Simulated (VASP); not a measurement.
Te2Mo: single point with PBE+D3(BJ)

System: Te2Mo, a slab with vacuum.

```
CELL_PARAMETERS angstrom
3.37600 0.00000 0.00000
-1.68800 2.92370 0.00000
0.00000 0.00000 32.00000
ATOMIC_POSITIONS crystal
Mo 0.00000 0.00000 0.50000
Te 0.33333 0.66667 0.56173
Te 0.66667 0.33333 0.43827
```

| Property | Result |
| --- | --- |
| Program | VASP 6.6.1 |
| Task | single point |
| Functional | PBE |
| Dispersion | D3(BJ) |
| Potentials or basis | VASP PAW PBE potentials, release 64 (Mo_sv, Te) |
| Cutoff | 400 eV |
| k mesh | 15 × 15 × 1 |
| Occupations | gaussian, width 0.1 eV |
| Spin | no spin polarisation |

```yaml
Largest_force: 0.770 eV/Å
Band_gap_on_the_k_mesh: zero (bands 13 and 14 overlap by 0.04 eV)
Dispersion_energy_per_atom: -0.416 eV
```

Forces on the atoms (eV/Å):
```
Mo   0.000  0.000  0.000
Te   0.000  0.000 -0.770
Te   0.000  0.000  0.770
```

Levels at points of the mesh, in eV from the Fermi level:
```csv
k point,band 11,band 12,band 13,band 14,band 15,band 16
"(0.00, 0.00, 0.00)",-1.65,-0.38,-0.38,2.22,2.22,3.39
```

It took 2.7 min on 1 thread of Intel Xeon 8481C, on a shared host, peak memory 0.41 GiB.

Caveat: spin-orbit coupling is left out, which moves the levels of the heavy elements.
